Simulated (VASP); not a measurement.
# Cr: single point with RPBE

Cr:

```
CELL_PARAMETERS angstrom
2.41885 0.00000 0.00000
0.00000 2.41885 0.00000
0.00000 0.00000 2.41885
ATOMIC_POSITIONS crystal
Cr 0.00000 0.00000 0.00000
```

This cell differs from its parent crystal: volume scaled by 1.08.

- Program: VASP 6.6.1
- Task: single point
- Functional: RPBE
- Potentials or basis: VASP PAW PBE potentials, release 64 (Cr_pv)
- Cutoff: 520 eV
- k mesh: 15 × 15 × 15
- Occupations: fermi-dirac, width 0.1 eV
- Spin: no spin polarisation
- Dipole correction: no
- Further INCAR settings: ALGO = Normal; EDIFF = 1e-06; NBANDS = 12

- Pressure: -11.2 GPa
- Band gap on the k mesh: zero (band 6 reaches 9.43 eV, above the bottom of band 7 at 7.94 eV)

Levels at points of the mesh, in eV from the Fermi level:
```tsv
k point	band 4	band 5	band 6	band 7	band 8	band 9
(0.00, 0.00, 0.00)	-6.96	-2.78	-2.78	2.17	2.17	2.17
```

Run time: 8.4 s on 1 thread of Intel(R) Xeon(R) 6975P-C (Granite Rapids) (shared host), peak memory 0.13 GiB.

Caveat: the PAW data sets were made with another functional, which shifts forces and pressure a little; the run has no spin polarisation. Spin polarisation is off, so any magnetic state and its effect on volume and gap are missing.
